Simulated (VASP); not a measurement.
# Sn3Te4 (Pm) in VASP: single point with PBE

Aim: the single point of Sn3Te4 with PBE.

Program: VASP 6.6.1. These are calculated values, not measurements. Logs are shortened: lines on timing, memory, paths and dates and some standing lists are left out, and cuts for length are marked.

**1. The cell of the first run**

It takes space group Pm (No. 6, monoclinic). The conventional cell has a = 7.718 Å, b = 4.456 Å, c = 7.718 Å, α = 90.00°, β = 109.47°, γ = 90.00°. Te (site symmetry m) has 4 Sn at 2.77 to 3.15 Å within 3.6 Å. Within 4.1 Å of Te (site symmetry m) lie 5 Sn at 3.15 to 3.49 Å. Within 3.8 Å of Te (site symmetry m) lie 5 Sn at 2.90 to 3.15 Å. Te (site symmetry m) has 4 Sn at 3.15 to 3.59 Å within 4.1 Å. Sn (site symmetry m) has 6 Te at 2.77 to 3.59 Å within 3.6 Å. Within 4.1 Å of Sn (site symmetry m) lie 6 Te at 3.15 Å. Sn (site symmetry m) has 6 Te at 3.15 Å and 1 Sn at 4.06 Å within 4.1 Å.

**2. Single point, PBE**

Input file INCAR:

```
PREC = Accurate ; ENCUT = 400
EDIFF = 1E-6 ; ISMEAR = 0
SIGMA = 0.1 ; LREAL = False
LASPH = True ; NELM = 120
ALGO = Normal ; ISIF = 2
LWAVE = False ; LCHARG = True
GGA = PE ; LELF = True
LVHAR = True ; NBANDS = 42
GGA_COMPAT = False
```

Input file KPOINTS:

```
Automatic mesh
0
Gamma
  2 2 2
  0.5 0.5 0.5
```

Input file POSCAR:

```
Sn3Te4
1.0
    0.0000000000      6.3017000000      6.3017000000
    6.3017000000      0.0000000000      6.3017000000
    3.1508500000      3.1508500000      0.0000000000
Te Sn
4 3
Direct
    0.2500000000      0.2500000000      0.5000000000
    0.2500000000      0.7500000000      0.5000000000
    0.7500000000      0.2500000000      0.5000000000
    0.7500000000      0.7500000000      0.5000000000
   -0.0143205008      0.0804104448     -0.0660524938
    0.5000000000      0.0000000000      0.0000000000
    0.5000000000      0.5000000000      0.0000000000
```

Potentials or basis: VASP PAW PBE potentials, release 64 (Te, Sn_d).

Launch:

```bash
$ cat potpaw_PBE.64/Te/POTCAR potpaw_PBE.64/Sn_d/POTCAR > POTCAR
$ mpirun -np 1 vasp_std > vasp.out
```

OUTCAR:

```text
PREC = Accurate
   ENCUT = 400
   EDIFF = 1E-6
   ISMEAR = 0
   LREAL = False
   LASPH = True
   NELM = 120
   ISIF = 2
   GGA = PE

 ion  position               nearest neighbor table
   1  0.250  0.250  0.500-   5 2.77   6 3.15   6 3.15   7 3.15
   2  0.250  0.750  0.500-   7 3.15   6 3.15   7 3.15   5 3.49   5 3.49
   3  0.750  0.250  0.500-   5 2.90   5 2.90   7 3.15   6 3.15   7 3.15
   4  0.750  0.750  0.500-   6 3.15   7 3.15   6 3.15   5 3.59
   5  0.986  0.080  0.934-   1 2.77   3 2.90   3 2.90   2 3.49   2 3.49   4 3.59
   6  0.500  0.000  0.000-   1 3.15   2 3.15   4 3.15   1 3.15   3 3.15   4 3.15
   7  0.500  0.500  0.000-   1 3.15   2 3.15   3 3.15   2 3.15   3 3.15   4 3.15

  LATTYP: Found a base centered orthorhombic cell.
 ALAT       =     8.9119496060
 B/A-ratio  =     1.4142135624
 C/A-ratio  =     0.5000000000

  Lattice vectors:

 A1 = (  -3.1508500000,   3.1508500000,  -6.3017000000)
 A2 = (  -3.1508500000,   3.1508500000,   6.3017000000)
 A3 = (   3.1508500000,   3.1508500000,   0.0000000000)

Analysis of symmetry for initial positions (statically):
=====================================================================
 Subroutine PRICEL returns:
 Original cell was already a primitive cell.

 Routine SETGRP: Setting up the symmetry group for a
 base centered orthorhombic supercell.

 Subroutine GETGRP returns: Found  1 space group operations
 (whereof  1 operations were pure point group operations)
 out of a pool of  8 trial point group operations.

The static configuration has the point symmetry C_1 .

Analysis of symmetry for dynamics (positions and initial velocities):
=====================================================================
 Subroutine PRICEL returns:
 Original cell was already a primitive cell.

 Routine SETGRP: Setting up the symmetry group for a
 base centered orthorhombic supercell.

 Subroutine GETGRP returns: Found  1 space group operations
 (whereof  1 operations were pure point group operations)
 out of a pool of  8 trial point group operations.

The dynamic configuration has the point symmetry C_1 .

 Subroutine INISYM returns: Found  1 space group operations
 (whereof  1 operations are pure point group operations),
 and found     1 'primitive' translations

----------------------------------------------------------------------------------------

[... 84 lines left out ...]
   NSW    =      0    number of steps for IOM
   IBRION =     -1    ionic relax: 0-MD 1-quasi-New 2-CG
   NFREE  =      0    steps in history (QN), initial steepest desc. (CG)
   ISIF   =      2    stress and relaxation
   ISYM   =      2    0-nonsym 1-usesym 2-fastsym
   POTIM  = 0.5000    time-step for ionic-motion
   TEBEG  =    0.0;   TEEND  =   0.0 temperature during run
   PSTRESS=    0.0 pullay stress
   NELECT =      66.0000    total number of electrons
   NUPDOWN=      -1.0000    fix difference up-down
   EMIN   =  10.00;   EMAX   =-10.00  energy-range for DOS
   EFERMI =   0.00;   METHOD = LEGACY
   ISMEAR =     0;   SIGMA  =   0.10  broadening in eV -4-tet -1-fermi 0-gaus
   EFERMI_NEDOS =   21; number of points for ismear=-14 and -15
   IALGO  =     38    algorithm
   IMIX   =      4    mixing-type and parameters
     AMIX     =   0.40;   BMIX     =  1.00
     AMIX_MAG =   1.60;   BMIX_MAG =  1.00
  volume/ion in A,a.u.               =      35.75       241.25
  Fermi-wavevector in a.u.,A,eV,Ry     =   1.049861  1.983949 14.996448  1.102208
  Thomas-Fermi vector in A             =   2.184841
   LORBIT       =      0    0 simple, 1 ext, 2 COOP (PROOUT), +10 PAW based schemes
   GGA     = PE    functional components
   LHFCALC =     F    Hartree Fock is set to
   AEXX    =    0.0000 exact exchange contribution
   IVDW    =     0    specifies the selected vdW correction
   LEPSILON=     F    determine dielectric tensor
   LRPA    =     F    only Hartree local field effects (RPA)
 non-spin polarized calculation
 Gauss-broadening in eV      SIGMA  =   0.10
  energy-cutoff  :      400.00
  volume of cell :      250.25
 maximum number of plane-waves:      4543
 NGX is ok and might be reduce to    60
   NGX = 29   NGY = 29   NGZ = 15

 number of electron      65.9999994 magnetization

 Free energy of the ion-electron system (eV)
  ---------------------------------------------------
  ext. energy  EPLUGINS =         0.00000000
  ---------------------------------------------------
  free energy    TOTEN  =       -25.26742148 eV

  energy without entropy =      -25.23411821  energy(sigma->0) =      -25.25076984

 E-fermi :   4.8437     XC(G=0):  -8.7997

 val. band max:        4.7978374522   @ k =  -0.2500  -0.2500   0.2500
 cond. band min:       4.8679215923   @ k =  -0.2500   0.2500   0.2500
 fundamental gap:      0.0700841401
 Fermi energy:         4.8437349117

 k-point     1 :       0.2500    0.2500    0.2500
  band No.  band energies     occupation
      1     -16.6940      2.00000
      2     -16.6872      2.00000
      3     -16.6782      2.00000
      4     -16.6718      2.00000
      5     -16.6641      2.00000
      6     -16.5467      2.00000
[... 169 lines left out ...]
     41       8.5429      0.00000
     42       9.1468      0.00000

------------------------ aborting loop because EDIFF is reached ----------------------------------------

  FORCE on cell =-STRESS in cart. coord.  units (eV):
  Direction    XX          YY          ZZ          XY          YZ          ZX
  --------------------------------------------------------------------------------------
  -------------------------------------------------------------------------------------
  Total       -2.8579138     -2.8606302      2.5643745     -2.9072144      0.4673029     -0.4675239
  in kB      -18.2972803    -18.3146714     16.4179474    -18.6129182      2.9918226     -2.9932380
  external PRESSURE =      -6.7313347 kB  Pullay stress =       0.0000000 kB

 VOLUME and BASIS-vectors are now :
 -----------------------------------------------------------------------------
  energy-cutoff  :      400.00
  volume of cell :      250.25
      direct lattice vectors                 reciprocal lattice vectors
     0.000000000  6.301700000  6.301700000    -0.079343669  0.079343669  0.079343669
     6.301700000  0.000000000  6.301700000     0.079343669 -0.079343669  0.079343669
     3.150850000  3.150850000  0.000000000     0.158687338  0.158687338 -0.158687338

 POSITION                                       TOTAL-FORCE (eV/Angst)
 -----------------------------------------------------------------------------------
      3.15085      3.15085      3.15085        -0.103166      0.103113      0.961196
      6.30170      3.15085      6.30170         0.030837     -0.030963      0.225585
      3.15085      6.30170      6.30170         0.600093     -0.599208      0.017072
      6.30170      6.30170      9.45255         0.332068     -0.332078     -0.168563
      3.44945      9.15419      6.71818        -1.000881      1.000085     -1.012252
      0.00000      3.15085      3.15085        -0.387586      0.387570     -0.626299
      3.15085      3.15085      6.30170         0.528634     -0.528519      0.603261
 -----------------------------------------------------------------------------------
    total drift:                               -0.000634      0.000639     -0.000250

  FREE ENERGIE OF THE ION-ELECTRON SYSTEM (eV)
  ---------------------------------------------------
  free  energy   TOTEN  =       -25.2674214810 eV

  energy  without entropy=      -25.2341182080  energy(sigma->0) =      -25.25076984
```

OSZICAR:

```text
N       E                     dE             d eps       ncg     rms          rms(c)
DAV:   1     0.540215663783E+03    0.54022E+03   -0.24646E+04   336   0.148E+03
DAV:   2     0.525107295261E+02   -0.48770E+03   -0.47341E+03   352   0.387E+02
DAV:   3    -0.213264087556E+02   -0.73837E+02   -0.72045E+02   400   0.154E+02
DAV:   4    -0.253258942222E+02   -0.39995E+01   -0.39662E+01   400   0.385E+01
DAV:   5    -0.254711306001E+02   -0.14524E+00   -0.14497E+00   480   0.748E+00    0.812E+00
DAV:   6    -0.252663960257E+02    0.20473E+00   -0.31208E-01   432   0.631E+00    0.532E+00
DAV:   7    -0.252703350172E+02   -0.39390E-02   -0.27337E-01   416   0.257E+00    0.122E+00
DAV:   8    -0.252667715421E+02    0.35635E-02   -0.28540E-02   384   0.120E+00    0.498E-01
DAV:   9    -0.252671774740E+02   -0.40593E-03   -0.39711E-03   464   0.289E-01    0.192E-01
DAV:  10    -0.252673510787E+02   -0.17360E-03   -0.38722E-04   416   0.900E-02    0.697E-02
DAV:  11    -0.252674068105E+02   -0.55732E-04   -0.73586E-05   440   0.439E-02    0.309E-02
DAV:  12    -0.252674200965E+02   -0.13286E-04   -0.19280E-05   320   0.176E-02    0.118E-02
DAV:  13    -0.252674212885E+02   -0.11920E-05   -0.27014E-06   344   0.771E-03    0.579E-03
DAV:  14    -0.252674214810E+02   -0.19247E-06   -0.74230E-07   224   0.376E-03
   1 F= -.25267421E+02 E0= -.25250770E+02  d E =-.333033E-01
```

stdout:

```text
POSCAR found type information on POSCAR TeSn
 POSCAR found :  2 types and       7 ions
 scaLAPACK will be used
 LDA part: xc-table for (Slater+PW92), standard interpolation
 POSCAR, INCAR and KPOINTS ok, starting setup
 FFT: planning ... GRIDC
 FFT: planning ... GRID_SOFT
 FFT: planning ... GRID
 WAVECAR not read
 entering main loop
```

Run time: 36 s. Hardware: 1 thread of Intel Xeon (Emerald Rapids), shared host; peak memory 0.31 GiB.

What came out:

* Free energy: -25.2674 eV
* Pressure: -0.7 GPa
* Largest force: 1.740 eV/Å
* Band gap on the k mesh: zero (bands 33 and 34 overlap by 0.07 eV)

Forces in eV/Å, atoms in the order of the input:
```
Te  -0.103  0.103  0.961
Te   0.031 -0.031  0.226
Te   0.600 -0.599  0.017
Te   0.332 -0.332 -0.169
Sn  -1.001  1.000 -1.012
Sn  -0.388  0.388 -0.626
Sn   0.529 -0.529  0.603
```

Caveat: the k points lie up to 0.71 Å⁻¹ apart; semilocal functionals underestimate gaps, and a narrow one can read as zero; spin-orbit coupling is left out, which moves the levels of the heavy elements; forces of over 1 eV/Å act on the atoms, so gaps and moduli don't describe the material at rest.

The gap in the log of VASP goes by the Fermi energy; the results here count the filled bands.